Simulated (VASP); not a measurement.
# Er2O (P4_2/mmc) in VASP: relaxation of cell and atoms with PBE

Aim: the relaxation of cell and atoms of Er2O with PBE.

Program: VASP 6.6.1. These are calculated values, not measurements. Logs are shortened: lines on timing, memory, paths and dates and some standing lists are left out, and cuts for length are marked.

### Step 1. The cell of the first run

Symmetry: P4_2/mmc, No. 131, tetragonal system. Conventional cell: a = 3.642 Å, b = 3.642 Å, c = 11.770 Å, α = 90.00°, β = 90.00°, γ = 90.00°. Within 2.9 Å of Er (site symmetry 2mm) lie 2 O at 2.17 Å. Within 2.9 Å of O (site symmetry -4m2) lie 4 Er at 2.17 Å.

The cell was generated, and may not be a known phase.

### Step 2. Relaxation of cell and atoms, PBE

Input file INCAR:

```
SYSTEM = Er2O
ALGO = Normal
EDIFF = 1E-7
EDIFFG = -0.01
ENCUT = 600
GGA = PE
GGA_COMPAT = .FALSE.
IBRION = 2
ISIF = 3
ISMEAR = 0
LASPH = .TRUE.
LCHARG = .FALSE.
LMAXMIX = 6
LREAL = .FALSE.
LWAVE = .FALSE.
NELM = 200
NELMIN = 4
NSW = 100
PREC = Accurate
SIGMA = 0.1
```

Input file KPOINTS:

```
k-points
0
G
  10 10 4
  0 0 0
```

Input file POSCAR:

```
Er2O
1.0
    3.6415606230      0.0000000000      0.0000000000
    0.0000000000      3.6415606230      0.0000000000
    0.0000000000      0.0000000000     11.7701477212
Er O
4 2
Direct
    0.0000000000      0.5000000000      0.8506844096
    0.5000000000      0.0000000000      0.3506844096
    0.5000000000      0.0000000000      0.6493155904
    0.0000000000      0.5000000000      0.1493155904
    0.0000000000      0.0000000000      0.7500000000
    0.0000000000      0.0000000000      0.2500000000
```

Potentials or basis: VASP PAW PBE potentials, release 64 (Er_3, O), 4f in core.

Started as:

```sh
$ cat potpaw_PBE.64/Er_3/POTCAR potpaw_PBE.64/O/POTCAR > POTCAR
$ mpirun -np 1 vasp_std > vasp.out
```

OUTCAR:

```text
SYSTEM = Er2O
   EDIFF = 1E-7
   EDIFFG = -0.01
   ENCUT = 600
   GGA = PE
   IBRION = 2
   ISIF = 3
   ISMEAR = 0
   LASPH = .TRUE.
   LREAL = .FALSE.
   NELM = 200
   NELMIN = 4
   NSW = 100
   PREC = Accurate

 ion  position               nearest neighbor table
   1  0.000  0.500  0.851-   5 2.17   5 2.17   3 3.50   3 3.50   3 3.50   3 3.50   4 3.51
   2  0.500  0.000  0.351-   6 2.17   6 2.17   4 3.50   4 3.50   4 3.50   4 3.50   3 3.51
   3  0.500  0.000  0.649-   5 2.17   5 2.17   1 3.50   1 3.50   1 3.50   1 3.50   2 3.51
   4  0.000  0.500  0.149-   6 2.17   6 2.17   2 3.50   2 3.50   2 3.50   2 3.50   1 3.51
   5  0.000  0.000  0.750-   1 2.17   3 2.17   1 2.17   3 2.17
   6  0.000  0.000  0.250-   2 2.17   4 2.17   4 2.17   2 2.17

  LATTYP: Found a simple tetragonal cell.
 ALAT       =     3.6415606230
 C/A-ratio  =     3.2321712968

  Lattice vectors:

 A1 = (   3.6415606230,   0.0000000000,   0.0000000000)
 A2 = (   0.0000000000,   3.6415606230,   0.0000000000)
 A3 = (   0.0000000000,   0.0000000000,  11.7701477212)

Analysis of symmetry for initial positions (statically):
=====================================================================
 Subroutine PRICEL returns:
 Original cell was already a primitive cell.

 Routine SETGRP: Setting up the symmetry group for a
 simple tetragonal supercell.

 Subroutine GETGRP returns: Found 16 space group operations
 (whereof  8 operations were pure point group operations)
 out of a pool of 16 trial point group operations.

The static configuration has the point symmetry D_2h.
 The point group associated with its full space group is D_4h.

Analysis of symmetry for dynamics (positions and initial velocities):
=====================================================================
 Subroutine PRICEL returns:
 Original cell was already a primitive cell.

 Routine SETGRP: Setting up the symmetry group for a
 simple tetragonal supercell.

 Subroutine GETGRP returns: Found 16 space group operations
 (whereof  8 operations were pure point group operations)
 out of a pool of 16 trial point group operations.

The dynamic configuration has the point symmetry D_2h.
 The point group associated with its full space group is D_4h.

 Subroutine INISYM returns: Found 16 space group operations
 (whereof  8 operations are pure point group operations),
 and found     1 'primitive' translations

----------------------------------------------------------------------------------------

                                     Primitive cell

  volume of cell :     156.0835

  direct lattice vectors                    reciprocal lattice vectors
     3.641560623  0.000000000  0.000000000     0.274607539  0.000000000  0.000000000
     0.000000000  3.641560623  0.000000000     0.000000000  0.274607539  0.000000000
     0.000000000  0.000000000 11.770147721     0.000000000  0.000000000  0.084960701

  length of vectors
     3.641560623  3.641560623 11.770147721     0.274607539  0.274607539  0.084960701

  position of ions in fractional coordinates (direct lattice)
     0.000000000  0.500000000  0.850684410
     0.500000000  0.000000000  0.350684410
     0.500000000  0.000000000  0.649315590
     0.000000000  0.500000000  0.149315590
     0.000000000  0.000000000  0.750000000
     0.000000000  0.000000000  0.250000000

  ion indices of the primitive-cell ions
   primitive index   ion index
                 1           1
                 2           2
                 3           3
                 4           4
                 5           5
                 6           6

----------------------------------------------------------------------------------------

 KPOINTS: k-points

Automatic generation of k-mesh.
 Grid dimensions read from file:
 generate k-points for:   10   10    4

 Generating k-lattice:

  Cartesian coordinates                     Fractional coordinates (reciprocal lattice)
     0.027460754  0.000000000  0.000000000     0.100000000  0.000000000  0.000000000
     0.000000000  0.027460754  0.000000000     0.000000000  0.100000000  0.000000000
     0.000000000  0.000000000  0.021240175     0.000000000  0.000000000  0.250000000

  Length of vectors
     0.027460754  0.027460754  0.021240175

  Shift w.r.t. Gamma in fractional coordinates (k-lattice)
     0.000000000  0.000000000  0.000000000

 Subroutine IBZKPT returns following result:
 ===========================================

 Found     63 irreducible k-points:

 Following reciprocal coordinates:
            Coordinates               Weight
  0.000000  0.000000  0.000000      1.000000
  0.100000  0.000000  0.000000      4.000000
  0.200000  0.000000  0.000000      4.000000
  0.300000  0.000000  0.000000      4.000000
  0.400000  0.000000  0.000000      4.000000
  0.500000  0.000000  0.000000      2.000000
[... 16 lines left out ...]
  0.100000  0.000000  0.250000      8.000000
  0.200000  0.000000  0.250000      8.000000
 [... further k-points ...]
   k-points           NKPTS =     63   k-points in BZ     NKDIM =     63   number of bands    NBANDS=     28
   number of dos      NEDOS =    301   number of ions     NIONS =      6
   total plane-waves  NPLWV =  86400
   dimension x,y,z NGX =    30 NGY =   30 NGZ =   96
   dimension x,y,z NGXF=    60 NGYF=   60 NGZF=  192
   ions per type =               4   2
   NGX,Y,Z   is equivalent  to a cutoff of  13.70, 13.70, 13.56 a.u.
   NGXF,Y,Z  is equivalent  to a cutoff of  27.39, 27.39, 27.12 a.u.
 SYSTEM =  Er2O
   PREC   = accura    normal or accurate (medium, high low for compatibility)
   ISTART =      0    job   : 0-new  1-cont  2-samecut
   ICHARG =      2    charge: 1-file 2-atom 10-const
   ISPIN  =      1    spin polarized calculation?
   LNONCOLLINEAR =      F non collinear calculations
   LSORBIT =      F    spin-orbit coupling
   LASPH  =      T    aspherical Exc in radial PAW
   ENCUT  =  600.0 eV  44.10 Ry    6.64 a.u.   7.27  7.27 23.51*2*pi/ulx,y,z
   NELM   =    200;   NELMIN=  4; NELMDL= -5     # of ELM steps
   EDIFF  = 0.1E-06   stopping-criterion for ELM
   LREAL  =      F    real-space projection
   EDIFFG = -.1E-01   stopping-criterion for IOM
   NSW    =    100    number of steps for IOM
   IBRION =      2    ionic relax: 0-MD 1-quasi-New 2-CG
   NFREE  =      1    steps in history (QN), initial steepest desc. (CG)
   ISIF   =      3    stress and relaxation
   ISYM   =      2    0-nonsym 1-usesym 2-fastsym
   POTIM  = 0.5000    time-step for ionic-motion
   TEBEG  =    0.0;   TEEND  =   0.0 temperature during run
   PSTRESS=    0.0 pullay stress
   NELECT =      48.0000    total number of electrons
   NUPDOWN=      -1.0000    fix difference up-down
   EMIN   =  10.00;   EMAX   =-10.00  energy-range for DOS
   EFERMI =   0.00;   METHOD = LEGACY
   ISMEAR =     0;   SIGMA  =   0.10  broadening in eV -4-tet -1-fermi 0-gaus
   EFERMI_NEDOS =   21; number of points for ismear=-14 and -15
   IALGO  =     38    algorithm
   IMIX   =      4    mixing-type and parameters
     AMIX     =   0.40;   BMIX     =  1.00
     AMIX_MAG =   1.60;   BMIX_MAG =  1.00
  volume/ion in A,a.u.               =      26.01       175.55
  Fermi-wavevector in a.u.,A,eV,Ry     =   1.105019  2.088182 16.613612  1.221066
  Thomas-Fermi vector in A             =   2.241500
   LORBIT       =      0    0 simple, 1 ext, 2 COOP (PROOUT), +10 PAW based schemes
   GGA     = PE    functional components
   LHFCALC =     F    Hartree Fock is set to
   AEXX    =    0.0000 exact exchange contribution
   IVDW    =     0    specifies the selected vdW correction
   LEPSILON=     F    determine dielectric tensor
   LRPA    =     F    only Hartree local field effects (RPA)
 conjugate gradient relaxation of ions
 non-spin polarized calculation
 Gauss-broadening in eV      SIGMA  =   0.10
  energy-cutoff  :      600.00
  volume of cell :      156.08
 maximum number of plane-waves:      5247
 NGX is ok and might be reduce to    30

--------------------------------------- Ionic step        1  -------------------------------------------

 number of electron      47.9999986 magnetization

 Free energy of the ion-electron system (eV)
  ---------------------------------------------------
  ext. energy  EPLUGINS =         0.00000000
  ---------------------------------------------------
  free energy    TOTEN  =       -38.32408034 eV

  energy without entropy =      -38.30554581  energy(sigma->0) =      -38.31481308

------------------------ aborting loop because EDIFF is reached ----------------------------------------

  FORCE on cell =-STRESS in cart. coord.  units (eV):
  Direction    XX          YY          ZZ          XY          YZ          ZX
  --------------------------------------------------------------------------------------
  -------------------------------------------------------------------------------------
  Total        1.3434588      1.3434588      0.8888175      0.0000000      0.0000000      0.0000000
  in kB       13.7904336     13.7904336      9.1235992      0.0000000      0.0000000      0.0000000
  external PRESSURE =      12.2348221 kB  Pullay stress =       0.0000000 kB

 VOLUME and BASIS-vectors are now :
 -----------------------------------------------------------------------------
  energy-cutoff  :      600.00
  volume of cell :      156.08
      direct lattice vectors                 reciprocal lattice vectors
     3.641560623  0.000000000  0.000000000     0.274607539  0.000000000  0.000000000
     0.000000000  3.641560623  0.000000000     0.000000000  0.274607539  0.000000000
     0.000000000  0.000000000 11.770147721     0.000000000  0.000000000  0.084960701
[... 201 lines left out ...]
 POSITION                                       TOTAL-FORCE (eV/Angst)
 -----------------------------------------------------------------------------------
      0.00000      1.83717     10.01402         0.000000      0.000000     -0.011688
      1.83717      0.00000      4.12732         0.000000     -0.000000     -0.011688
      1.83717      0.00000      7.64610        -0.000000     -0.000000      0.011688
      0.00000      1.83717      1.75939         0.000000      0.000000      0.011688
      0.00000      0.00000      8.83006         0.000000     -0.000000      0.000000
      0.00000      0.00000      2.94335         0.000000     -0.000000      0.000000
 -----------------------------------------------------------------------------------
    total drift:                                0.000000      0.000000      0.000000

  FREE ENERGIE OF THE ION-ELECTRON SYSTEM (eV)
  ---------------------------------------------------
  free  energy   TOTEN  =       -38.3356936772 eV

  energy  without entropy=      -38.3166204324  energy(sigma->0) =      -38.32615705

--------------------------------------- Ionic step        7  -------------------------------------------

 number of electron      47.9999991 magnetization

 Free energy of the ion-electron system (eV)
  ---------------------------------------------------
  ext. energy  EPLUGINS =         0.00000000
  ---------------------------------------------------
  free energy    TOTEN  =       -38.33575312 eV

  energy without entropy =      -38.31676003  energy(sigma->0) =      -38.32625658

 E-fermi :   2.6217     XC(G=0):  -9.1775

 val. band max:        2.6094042290   @ k =   0.5000   0.4000   0.0000
 cond. band min:       2.6367370575   @ k =   0.5000   0.4000   0.2500
 fundamental gap:      0.0273328285
 Fermi energy:         2.6217416912

 k-point     1 :       0.0000    0.0000    0.0000
  band No.  band energies     occupation
      1     -23.1220      2.00000
      2     -22.9924      2.00000
      3     -22.5841      2.00000
      4     -22.5841      2.00000
      5     -22.5713      2.00000
      6     -22.5713      2.00000
[... 20 lines left out ...]
     27       4.4377      0.00000
[... 691 lines left out ...]
      6     -22.5574      2.00000
[... 20 lines left out ...]
     27       4.1249      0.00000
     28       4.6182      0.00000

 [... further k-points ...]

------------------------ aborting loop because EDIFF is reached ----------------------------------------

  FORCE on cell =-STRESS in cart. coord.  units (eV):
  Direction    XX          YY          ZZ          XY          YZ          ZX
  --------------------------------------------------------------------------------------
  -------------------------------------------------------------------------------------
  Total       -0.0153952     -0.0153952      0.0090596      0.0000000      0.0000000      0.0000000
  in kB       -0.1550407     -0.1550407      0.0912362      0.0000000      0.0000000      0.0000000
  external PRESSURE =      -0.0729484 kB  Pullay stress =       0.0000000 kB

 VOLUME and BASIS-vectors are now :
 -----------------------------------------------------------------------------
  energy-cutoff  :      600.00
  volume of cell :      159.09
      direct lattice vectors                 reciprocal lattice vectors
     3.674827236 -0.000000000  0.000000000     0.272121636  0.000000000  0.000000000
     0.000000000  3.674827236  0.000000000     0.000000000  0.272121636  0.000000000
     0.000000000  0.000000000 11.780857351     0.000000000  0.000000000  0.084883466

 POSITION                                       TOTAL-FORCE (eV/Angst)
 -----------------------------------------------------------------------------------
      0.00000      1.83741     10.01946         0.000000      0.000000     -0.006242
      1.83741     -0.00000      4.12903        -0.000000     -0.000000     -0.006242
      1.83741     -0.00000      7.65183        -0.000000     -0.000000      0.006242
      0.00000      1.83741      1.76140        -0.000000      0.000000      0.006242
      0.00000      0.00000      8.83564        -0.000000      0.000000      0.000000
      0.00000      0.00000      2.94521         0.000000     -0.000000     -0.000000
 -----------------------------------------------------------------------------------
    total drift:                                0.000000      0.000000      0.000000

  FREE ENERGIE OF THE ION-ELECTRON SYSTEM (eV)
  ---------------------------------------------------
  free  energy   TOTEN  =       -38.3357531236 eV

  energy  without entropy=      -38.3167600286  energy(sigma->0) =      -38.32625658

 reached required accuracy - stopping structural energy minimisation
```

Run time: 29 min. Hardware: 1 thread of Intel Xeon Platinum 8488C (Sapphire Rapids), shared host; peak memory 0.49 GiB.

What came out:

* Free energy: -38.3358 eV
* Relaxed volume: 26.52 Å³/atom
* Relaxed cell: a = 3.675 Å, b = 3.675 Å, c = 11.781 Å, α = 90.00°, β = 90.00°, γ = 90.00°
* Space group after relaxing (to 0.1 Å): P4_2/mmc (No. 131)
* Energy gained by relaxing: 1.9 meV/atom
* Ionic steps: 7
* Pressure after relaxing: 0.0 GPa
* Largest force after relaxing: 0.006 eV/Å
* Band gap on the k mesh: zero (bands 24 and 25 overlap by 0.76 eV)

Forces on the atoms (eV/Å):
```
Er   0.000  0.000 -0.006
Er   0.000  0.000 -0.006
Er   0.000  0.000  0.006
Er   0.000  0.000  0.006
O    0.000  0.000  0.000
O    0.000  0.000  0.000
```

Step by step:
```tsv
step	energy change (eV)	largest force (eV/Å)	pressure (GPa)	volume (Å³)
1	0.0000	0.1628	1.22	156.08
2	-0.0017	0.2310	-0.99	160.61
3	-0.0103	0.0476	0.02	158.41
4	-0.0110	0.0347	0.03	158.59
5	-0.0116	0.0044	0.03	159.06
6	-0.0116	0.0117	0.03	158.95
7	-0.0117	0.0062	-0.01	159.09
```

Final structure:
```
Er O
1.0
     3.67483    0.00000    0.00000
     0.00000    3.67483    0.00000
     0.00000    0.00000   11.78086
Er O
4 2
Cartesian
  0.0000 1.8374 10.0195
  1.8374 0.0000 4.1290
  1.8374 0.0000 7.6518
  0.0000 1.8374 1.7614
  0.0000 0.0000 8.8356
  0.0000 0.0000 2.9452
```

Caveat: spin-orbit coupling is left out, which moves the levels of the heavy elements; the 4f electrons are frozen in the core, so they carry no moment and show no levels; the run has no spin polarisation. With open d or f shells a metallic result of PBE can be an artefact of self-interaction; +U or a hybrid may open a gap.

The gap in the log of VASP goes by the Fermi energy; the results here count the filled bands.